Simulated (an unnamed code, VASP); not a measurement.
# Mg3Te in VASP and in the unnamed code

File INCAR:

```
SYSTEM = Mg3Te
PREC = Accurate
ENCUT = 520
EDIFF = 1E-6
ISMEAR = 0
SIGMA = 0.1
LREAL = .False.
LASPH = .True.
NELM = 60
ALGO = Fast
ISIF = 2
LWAVE = .False.
LCHARG = .True.
GGA = PE
LELF = .True.
LVHAR = .True.
NBANDS = 14
```

The input KPOINTS:

```
Automatic mesh
0
Gamma
  14 14 14
  0 0 0
```

File POSCAR:

```
Mg3Te
1.0
   -2.2568750448      2.2568750448      5.0972311458
    2.2568750448     -2.2568750448      5.0972311458
    2.2568750448      2.2568750448     -5.0972311458
Mg Te
3 1
Direct
    0.5000000000      0.5000000000      0.0000000000
    0.7500000000      0.2500000000      0.5000000000
    0.2500000000      0.7500000000      0.5000000000
    0.0000000000      0.0000000000      0.0000000000
```

Input for the unnamed code:

```yaml
crystal:
  lattice:
    - [-2.2568750448, 2.2568750448, 5.0972311458]
    - [2.2568750448, -2.2568750448, 5.0972311458]
    - [2.2568750448, 2.2568750448, -5.0972311458]
  atoms:
    - { symbol: Mg, position: [0.5, 0.5, 0.0] }
    - { symbol: Mg, position: [0.75, 0.25, 0.5] }
    - { symbol: Mg, position: [0.25, 0.75, 0.5] }
    - { symbol: Te, position: [0.0, 0.0, 0.0] }
basis:
  ecutwfc: 420
kpoints:
  mp_grid: { grid: [14, 14, 14] }
hamiltonian:
  xc: pbe
scf:
  occupations: { method: gaussian, width: 0.1 }
output:
  forces: true
  stress: true
  eigenvalues: true
```

Alike in both runs: task single point; functional PBE; k mesh 14 × 14 × 14; occupations gaussian, width 0.1 eV; no spin polarisation.

|  | VASP | unnamed code |
| --- | --- | --- |
| version | VASP 6.6.1 | unnamed code |
| potentials or method | VASP PAW PBE potentials, release 64 (Mg, Te) | scalar-relativistic, plane waves, PAW |
| plane-wave cutoff (eV) | 520 | 420 |
| valence electrons in the cell | 12 | 46 |

The unnamed code gave:

- gap on the k mesh at the Fermi level (eV): none
- pressure (GPa): -2.5
- traceless stress, the component that is largest in VASP (GPa): 0.81

Q: What did VASP give for the same quantities?

A: gap on the k mesh at the Fermi level (eV): none; pressure (GPa): -2.5; traceless stress, the component that is largest in VASP (GPa): 0.80.

A gap of «none» marks a metal or a gap that the smearing closes. VASP's potentials hold 12 valence electrons a cell and the unnamed code's 46, so a difference there can come from the potentials and not from the codes.

Spin-orbit coupling is off throughout.
